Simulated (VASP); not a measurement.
# Zn5O (P4/mmm) in VASP: further runs

The runs below take Zn5O through single point, with PBE.

All numbers are computed with VASP 6.6.1; they aren't measurements. Logs are shortened: lines on timing, memory, paths and dates and some standing lists are left out, and cuts for length are marked.

### 1 The cell of the first run

The structure is tetragonal, space group P4/mmm (No. 123). Conventional cell: a = 5.026 Å, b = 5.026 Å, c = 3.909 Å, α = 90.00°, β = 90.00°, γ = 90.00°. Within 2.6 Å of Zn (site symmetry m2m) lie 3 Zn at 1.99 to 2.21 Å and 2 O at 2.50 Å. Zn (site symmetry 4/mmm) has 4 Zn at 1.99 Å within 2.6 Å. Within 3.3 Å of O (site symmetry 4/mmm) lie 8 Zn at 2.50 Å.

The cell was generated, and may not be a known phase.

### 2 Single point, PBE, collinear spin, ferromagnetic start

INCAR

```
PREC     = Accurate       # precision mode
ENCUT    = 520            # plane-wave cutoff, eV
EDIFF    = 1E-7           # SCF threshold, eV
ISMEAR   = 0              # smearing method
SIGMA    = 0.1            # smearing width, eV
LREAL    = F              # projectors in reciprocal space
LASPH    = T              # aspherical terms in the spheres
NELM     = 150            # most SCF steps
ALGO     = Normal         # electronic algorithm
ISIF     = 2              # what is computed and relaxed
LWAVE    = F              # write WAVECAR
LCHARG   = F              # write CHGCAR
ISPIN    = 2              # spin polarisation
MAGMOM   = 0 0 0 0 0 1    # initial moments
LORBIT   = 11             # projections on sites
GGA      = PE             # functional
NBANDS   = 46             # bands
```

KPOINTS

```
regular mesh
0
Gamma
  4 4 4
```

POSCAR

```
Zn5O
1.0
    5.0262401300      0.0000000000      0.0000000000
    0.0000000000      5.0262401300      0.0000000000
    0.0000000000      0.0000000000      3.9093016500
Zn O
5 1
Direct
    0.2803080000      0.2803080000      0.5000000000
    0.7196920000      0.7196920000      0.5000000000
    0.2803080000      0.7196920000      0.5000000000
    0.7196920000      0.2803080000      0.5000000000
    0.0000000000      0.0000000000      0.5000000000
    0.5000000000      0.5000000000      0.0000000000
```

Potentials or basis: VASP PAW PBE potentials, release 64 (Zn, O).

Launch:

```sh
$ cat potpaw_PBE.64/Zn/POTCAR potpaw_PBE.64/O/POTCAR > POTCAR
$ mpirun -np 1 vasp_std > vasp.out
```

OUTCAR:

```text
PREC = Accurate
   ENCUT = 520
   EDIFF = 1E-7
   ISMEAR = 0
   LREAL = F
   LASPH = T
   NELM = 150
   ISIF = 2
   ISPIN = 2
   LORBIT = 11
   GGA = PE

 ion  position               nearest neighbor table
   1  0.280  0.280  0.500-   5 1.99   4 2.21   3 2.21   6 2.50   6 2.50   3 2.82   4 2.82
   2  0.720  0.720  0.500-   5 1.99   4 2.21   3 2.21   6 2.50   6 2.50   4 2.82   3 2.82
   3  0.280  0.720  0.500-   5 1.99   2 2.21   1 2.21   6 2.50   6 2.50   1 2.82   2 2.82
   4  0.720  0.280  0.500-   5 1.99   2 2.21   1 2.21   6 2.50   6 2.50   1 2.82   2 2.82
   5  0.000  0.000  0.500-   1 1.99   2 1.99   3 1.99   4 1.99
   6  0.500  0.500  0.000-   1 2.50   2 2.50   3 2.50   4 2.50   1 2.50   2 2.50   3 2.50   4 2.50

  LATTYP: Found a simple tetragonal cell.
 ALAT       =     5.0262401300
 C/A-ratio  =     0.7777785281

  Lattice vectors:

 A1 = (   5.0262401300,   0.0000000000,   0.0000000000)
 A2 = (   0.0000000000,   5.0262401300,   0.0000000000)
 A3 = (   0.0000000000,   0.0000000000,   3.9093016500)

Analysis of symmetry for initial positions (statically):
=====================================================================
 Subroutine PRICEL returns:
 Original cell was already a primitive cell.

 Routine SETGRP: Setting up the symmetry group for a
 simple tetragonal supercell.

 Subroutine GETGRP returns: Found 16 space group operations
 (whereof 16 operations were pure point group operations)
 out of a pool of 16 trial point group operations.

The static configuration has the point symmetry D_4h.

Analysis of symmetry for dynamics (positions and initial velocities):
=====================================================================
 Subroutine PRICEL returns:
 Original cell was already a primitive cell.

 Routine SETGRP: Setting up the symmetry group for a
 simple tetragonal supercell.

 Subroutine GETGRP returns: Found 16 space group operations
 (whereof 16 operations were pure point group operations)
 out of a pool of 16 trial point group operations.

The dynamic configuration has the point symmetry D_4h.

Analysis of structural, dynamic, and magnetic symmetry:
=====================================================================
 Subroutine PRICEL returns:
 Original cell was already a primitive cell.

 Routine SETGRP: Setting up the symmetry group for a
 simple tetragonal supercell.

 Subroutine GETGRP returns: Found 16 space group operations
 (whereof 16 operations were pure point group operations)
 out of a pool of 16 trial point group operations.

The overall configuration has the point symmetry D_4h.
[... 137 lines left out ...]
   NGX = 19   NGY = 19   NGZ = 15

 number of electron      65.9999941 magnetization      -0.0001706

 number of electron      65.9999941 magnetization       0.0000218

 Free energy of the ion-electron system (eV)
  ---------------------------------------------------
  ext. energy  EPLUGINS =         0.00000000
  ---------------------------------------------------
  free energy    TOTEN  =        -4.49925748 eV

  energy without entropy =       -4.49275021  energy(sigma->0) =       -4.49600385

 E-fermi :   1.7093     XC(G=0): -10.1971

 val. band max:        1.7012524106   @ k =   0.5000   0.2500   0.5000
 cond. band min:       1.7832376398   @ k =   0.5000   0.0000   0.5000
 fundamental gap:      0.0819852293
 Fermi energy:         1.7092624662

 spin component 1

 k-point     1 :       0.0000    0.0000    0.0000
  band No.  band energies     occupation
      1     -15.8069      1.00000
      2      -8.7390      1.00000
      3      -8.2765      1.00000
      4      -8.2676      1.00000
      5      -7.3242      1.00000
      6      -7.3242      1.00000
[... 853 lines left out ...]
     44      11.6611      0.00000
     45      12.3606      0.00000
 Fermi energy:         1.7092624662

 spin component 2

 k-point     1 :       0.0000    0.0000    0.0000
  band No.  band energies     occupation
      1     -15.8069      1.00000
      2      -8.7390      1.00000
      3      -8.2765      1.00000
      4      -8.2676      1.00000
      5      -7.3242      1.00000
      6      -7.3242      1.00000
[... 853 lines left out ...]
     44      11.6611      0.00000
     45      12.3606      0.00000
 [bands above 45 left out]

------------------------ aborting loop because EDIFF is reached ----------------------------------------

  FORCE on cell =-STRESS in cart. coord.  units (eV):
  Direction    XX          YY          ZZ          XY          YZ          ZX
  --------------------------------------------------------------------------------------
  -------------------------------------------------------------------------------------
  Total       31.8145643     31.8145643     -5.2777450      0.0000000      0.0000000      0.0000000
  in kB      516.1202674    516.1202674    -85.6196271      0.0000000      0.0000000      0.0000000
  external PRESSURE =     315.5403026 kB  Pullay stress =       0.0000000 kB

 VOLUME and BASIS-vectors are now :
 -----------------------------------------------------------------------------
  energy-cutoff  :      520.00
  volume of cell :       98.76
      direct lattice vectors                 reciprocal lattice vectors
     5.026240130  0.000000000  0.000000000     0.198955874  0.000000000  0.000000000
     0.000000000  5.026240130  0.000000000     0.000000000  0.198955874  0.000000000
     0.000000000  0.000000000  3.909301650     0.000000000  0.000000000  0.255800163

 POSITION                                       TOTAL-FORCE (eV/Angst)
 -----------------------------------------------------------------------------------
      1.40890      1.40890      1.95465         1.862744      1.862744     -0.000000
      3.61734      3.61734      1.95465        -1.862744     -1.862744     -0.000000
      1.40890      3.61734      1.95465         1.862744     -1.862744      0.000000
      3.61734      1.40890      1.95465        -1.862744      1.862744     -0.000000
      0.00000      0.00000      1.95465        -0.000000      0.000000     -0.000000
      2.51312      2.51312      0.00000        -0.000000      0.000000     -0.000000
 -----------------------------------------------------------------------------------
    total drift:                                0.000000     -0.000000      0.000000

  FREE ENERGIE OF THE ION-ELECTRON SYSTEM (eV)
  ---------------------------------------------------
  free  energy   TOTEN  =        -4.4992574815 eV

  energy  without entropy=       -4.4927502134  energy(sigma->0) =       -4.49600385

 total charge

# of ion       s       p       d       tot
------------------------------------------
    1        0.748   0.503   9.774  11.025
    2        0.748   0.503   9.774  11.025
    3        0.748   0.503   9.774  11.025
    4        0.748   0.503   9.774  11.025
    5        0.861   0.856   9.789  11.506
    6        1.616   3.183   0.000   4.798
--------------------------------------------------
tot          5.470   6.050  48.885  60.405

 magnetization (x)

# of ion       s       p       d       tot
------------------------------------------
    1       -0.000  -0.000  -0.000  -0.000
    2       -0.000  -0.000  -0.000  -0.000
    3       -0.000  -0.000  -0.000  -0.000
    4       -0.000  -0.000  -0.000  -0.000
    5       -0.000  -0.000  -0.000  -0.000
    6       -0.000   0.000   0.000   0.000
--------------------------------------------------
tot         -0.000   0.000  -0.000   0.000
```

stdout:

```text
POSCAR found type information on POSCAR ZnO
 POSCAR found :  2 types and       6 ions
 scaLAPACK will be used
 LDA part: xc-table for (Slater+PW92), standard interpolation
 POSCAR, INCAR and KPOINTS ok, starting setup
 FFT: planning ... GRIDC
 FFT: planning ... GRID_SOFT
 FFT: planning ... GRID
 WAVECAR not read
 entering main loop
```

Wall time 4.2 min (1 thread of Intel Xeon 8481C, shared host); peak memory 0.31 GiB.

Results:

```
Free energy                                           : -4.4993 eV
Pressure                                              : 31.6 GPa
Largest force                                         : 2.634 eV/Å
Band gap on the k mesh                                : zero (filled and empty bands overlap)
Net moment                                            : 0.00 μB per cell
Valence electrons inside the program's atomic spheres : Zn 11.03, 11.51 (each value once); O 4.80
```

Forces on the atoms (eV/Å):
```
Zn   1.863  1.863  0.000
Zn  -1.863 -1.863  0.000
Zn   1.863 -1.863  0.000
Zn  -1.863  1.863  0.000
Zn   0.000  0.000  0.000
O    0.000  0.000  0.000
```

Caveat: the k points lie up to 0.40 Å⁻¹ apart, too coarse for converged energies and pressures of a metal; forces of over 1 eV/Å act on the atoms, so gaps and moduli don't describe the material at rest.

### 3 Single point, PBE, collinear spin, ferromagnetic start

This run uses another cell than the first one, of 17.59 Å³/atom.

INCAR

```
PREC = Accurate ; ENCUT = 520
EDIFF = 1E-6 ; ISMEAR = 0
SIGMA = 0.1 ; LREAL = False
LASPH = True ; NELM = 150
ALGO = Normal ; ISIF = 2
LWAVE = False ; LCHARG = True
ISPIN = 2 ; MAGMOM = 0 0 0 0 0 1
LORBIT = 11 ; GGA = PE
LELF = True ; LVHAR = True
NBANDS = 46
```

KPOINTS

```
Automatic mesh
0
Gamma
  4 4 6
```

POSCAR

```
Zn5O
1.0
    6.1022624373      0.0000000000      0.0000000000
    0.0000000000      6.1022624373      0.0000000000
    0.0000000000      0.0000000000      2.8341615415
Zn O
5 1
Direct
    0.2804882063      0.2804882063      0.5000000000
    0.7195117937      0.7195117937      0.5000000000
    0.2804882063      0.7195117937      0.5000000000
    0.7195117937      0.2804882063      0.5000000000
    0.0000000000      0.0000000000      0.5000000000
    0.5000000000      0.5000000000      0.0000000000
```

Potentials or basis: VASP PAW PBE potentials, release 64 (Zn, O).

Launch:

```sh
$ cat potpaw_PBE.64/Zn/POTCAR potpaw_PBE.64/O/POTCAR > POTCAR
$ mpirun -np 1 vasp_std > vasp.out
```

OUTCAR:

```text
PREC = Accurate
   ENCUT = 520
   EDIFF = 1E-6
   ISMEAR = 0
   LREAL = False
   LASPH = True
   NELM = 150
   ISIF = 2
   ISPIN = 2
   LORBIT = 11
   GGA = PE

 ion  position               nearest neighbor table
   1  0.280  0.280  0.500-   6 2.37   6 2.37   5 2.42   4 2.68   3 2.68
   2  0.720  0.720  0.500-   6 2.37   6 2.37   5 2.42   4 2.68   3 2.68
   3  0.280  0.720  0.500-   6 2.37   6 2.37   5 2.42   2 2.68   1 2.68
   4  0.720  0.280  0.500-   6 2.37   6 2.37   5 2.42   2 2.68   1 2.68
   5  0.000  0.000  0.500-   1 2.42   2 2.42   3 2.42   4 2.42
   6  0.500  0.500  0.000-   1 2.37   2 2.37   3 2.37   4 2.37   1 2.37   2 2.37   3 2.37   4 2.37

  LATTYP: Found a simple tetragonal cell.
 ALAT       =     6.1022624373
 C/A-ratio  =     0.4644443877

  Lattice vectors:

 A1 = (   6.1022624373,   0.0000000000,   0.0000000000)
 A2 = (   0.0000000000,   6.1022624373,   0.0000000000)
 A3 = (   0.0000000000,   0.0000000000,   2.8341615415)

Analysis of symmetry for initial positions (statically):
[... 2520 lines left out ...]
  Total        0.1907169      0.1907169      0.1347635      0.0000000      0.0000000      0.0000000
  in kB        2.8952994      2.8952994      2.0458628      0.0000000      0.0000000      0.0000000
  external PRESSURE =       2.6121539 kB  Pullay stress =       0.0000000 kB

 VOLUME and BASIS-vectors are now :
 -----------------------------------------------------------------------------
  energy-cutoff  :      520.00
  volume of cell :      105.54
      direct lattice vectors                 reciprocal lattice vectors
     6.102262437  0.000000000  0.000000000     0.163873647  0.000000000  0.000000000
     0.000000000  6.102262437  0.000000000     0.000000000  0.163873647  0.000000000
     0.000000000  0.000000000  2.834161541     0.000000000  0.000000000  0.352838039

 POSITION                                       TOTAL-FORCE (eV/Angst)
 -----------------------------------------------------------------------------------
      1.71161      1.71161      1.41708        -0.001524     -0.001524      0.000000
      4.39065      4.39065      1.41708         0.001524      0.001524      0.000000
      1.71161      4.39065      1.41708        -0.001524      0.001524     -0.000000
      4.39065      1.71161      1.41708         0.001524     -0.001524      0.000000
      0.00000      0.00000      1.41708         0.000000      0.000000      0.000000
      3.05113      3.05113      0.00000         0.000000      0.000000      0.000000
 -----------------------------------------------------------------------------------
    total drift:                                0.000000      0.000000     -0.000000

  FREE ENERGIE OF THE ION-ELECTRON SYSTEM (eV)
  ---------------------------------------------------
  free  energy   TOTEN  =       -10.0338574333 eV

  energy  without entropy=      -10.0205919576  energy(sigma->0) =      -10.02722470

 total charge

# of ion       s       p       d       tot
------------------------------------------
    1        0.650   0.278   9.748  10.675
    2        0.650   0.278   9.748  10.675
    3        0.650   0.278   9.748  10.675
    4        0.650   0.278   9.748  10.675
    5        0.633   0.461   9.712  10.806
    6        1.611   3.263   0.000   4.874
--------------------------------------------------
tot          4.842   4.837  48.702  58.381

 magnetization (x)

# of ion       s       p       d       tot
------------------------------------------
    1        0.000   0.000  -0.000   0.000
    2        0.000   0.000  -0.000   0.000
    3        0.000   0.000  -0.000   0.000
    4        0.000   0.000  -0.000   0.000
    5       -0.000  -0.000   0.000  -0.000
    6        0.000   0.000   0.000   0.000
--------------------------------------------------
tot          0.000   0.000   0.000   0.000
```

OSZICAR:

```text
N       E                     dE             d eps       ncg     rms          rms(c)
DAV:   1     0.523282661174E+03    0.52328E+03   -0.30751E+04  4416   0.205E+03
DAV:   2     0.541651030995E+02   -0.46912E+03   -0.43835E+03  4416   0.443E+02
DAV:   3    -0.969451137571E+01   -0.63860E+02   -0.61794E+02  4854   0.148E+02
DAV:   4    -0.121315015471E+02   -0.24370E+01   -0.24265E+01  4858   0.301E+01
DAV:   5    -0.121431086552E+02   -0.11607E-01   -0.11606E-01  4802   0.199E+00    0.110E+01
DAV:   6    -0.104598414417E+02    0.16833E+01   -0.74196E+00  6610   0.393E+01    0.774E+00
DAV:   7    -0.100565084612E+02    0.40333E+00   -0.24364E+00  5182   0.144E+01    0.338E+00
DAV:   8    -0.100420941411E+02    0.14414E-01   -0.45993E-01  4642   0.564E+00    0.151E+00
DAV:   9    -0.100335728473E+02    0.85213E-02   -0.35739E-02  5240   0.275E+00    0.289E-01
DAV:  10    -0.100337100967E+02   -0.13725E-03   -0.82450E-03  4874   0.153E+00    0.119E-01
DAV:  11    -0.100339023830E+02   -0.19229E-03   -0.22263E-03  4906   0.446E-01    0.840E-02
DAV:  12    -0.100338627314E+02    0.39652E-04   -0.15425E-04  4940   0.119E-01    0.456E-02
DAV:  13    -0.100338575394E+02    0.51920E-05   -0.15698E-04  4816   0.899E-02    0.153E-02
DAV:  14    -0.100338577839E+02   -0.24453E-06   -0.10480E-05  4766   0.450E-02    0.759E-03
DAV:  15    -0.100338574333E+02    0.35061E-06   -0.28036E-06  3954   0.123E-02
   1 F= -.10033857E+02 E0= -.10027225E+02  d E =-.132655E-01  mag=    -0.0000
```

stdout:

```text
POSCAR found type information on POSCAR ZnO
 POSCAR found :  2 types and       6 ions
 scaLAPACK will be used
 LDA part: xc-table for (Slater+PW92), standard interpolation
 POSCAR, INCAR and KPOINTS ok, starting setup
 FFT: planning ... GRIDC
 FFT: planning ... GRID_SOFT
 FFT: planning ... GRID
 WAVECAR not read
 entering main loop
```

Run time: 6.3 min. Hardware: 1 thread of Intel Xeon 8481C, shared host; peak memory 0.36 GiB.

What came out:

- Free energy: -10.0339 eV
- Pressure: 0.3 GPa
- Band gap on the k mesh: zero (filled and empty bands overlap)
- Net moment: 0.00 μB per cell
- Valence electrons inside the program's atomic spheres: Zn 10.68, 10.81 (each value once); O 4.87

Forces in eV/Å, atoms in the order of the input:
```
Zn  -0.002 -0.002  0.000
Zn   0.002  0.002  0.000
Zn  -0.002  0.002  0.000
Zn   0.002 -0.002  0.000
Zn   0.000  0.000  0.000
O    0.000  0.000  0.000
```

Caveat: the k points lie up to 0.37 Å⁻¹ apart, too coarse for converged energies and pressures of a metal.

The gap in the log of VASP goes by the Fermi energy; the results here count the filled bands.